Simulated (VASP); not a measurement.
Write the native input for VASP 6.6.1 that does the following.

```
Task                   : single point
Functional             : PBE
Potentials or basis    : VASP PAW PBE potentials, release 64 (Ti_sv, Nb_sv, Te)
Cutoff                 : 500 eV
k mesh                 : 4 × 4 × 2
Occupations            : gaussian, width 0.2 eV
Spin                   : no spin polarisation
Dipole correction      : no
Further INCAR settings : ALGO = Normal; EDIFF = 1e-06; NBANDS = 40
```

The structure of TiNb2Te4 lies in POSCAR:

```
TiNb2Te4
1.0
    4.9143095503     -0.0000000027      0.0000000000
   -2.4571547728      4.2559169140      0.0000000000
    0.0000000000      0.0000000000      9.7044091170
Ti Nb Te
1 2 4
Direct
    0.0000000000      0.0000000000      0.0000000000
    0.3333333333      0.6666666667      0.0000000000
    0.6666666667      0.3333333333      0.0000000000
    0.3333333333      0.6666666667      0.5000000000
    0.6666666667      0.3333333333      0.5000000000
    0.0000000000      0.0000000000      0.7363688159
    0.0000000000      0.0000000000      0.2636311841
```

The cell was generated, and may not be a known phase.

These files were run (other wordings do the same):

INCAR

```
SYSTEM = TiNb2Te4
ALGO = Normal ; EDIFF = 1E-6
ENCUT = 500 ; GGA = PE
GGA_COMPAT = .False. ; ISIF = 2
ISMEAR = 0 ; LASPH = .True.
LCHARG = .False. ; LREAL = .False.
LWAVE = .False. ; NBANDS = 40
NELM = 120 ; PREC = Accurate
SIGMA = 0.2
```

KPOINTS

```
k-points
0
Gamma
  4 4 2
  0 0 0
```

Potentials or basis: VASP PAW PBE potentials, release 64 (Ti_sv, Nb_sv, Te).

Command:

```console
$ cat potpaw_PBE.64/Ti_sv/POTCAR potpaw_PBE.64/Nb_sv/POTCAR potpaw_PBE.64/Te/POTCAR > POTCAR
$ mpirun -np 1 vasp_std > vasp.out
```

Results of the run:

The pressure is -0.1 GPa. The largest force is 0.057 eV/Å and the band gap on the k mesh is zero (bands 31 and 32 overlap by 0.44 eV).

Caveat: the k points lie up to 0.37 Å⁻¹ apart; spin-orbit coupling is left out, which moves the levels of the heavy elements.

It took 79 s on 1 thread of Intel Xeon 8481C, with other jobs on the host, peak memory 0.32 GiB.
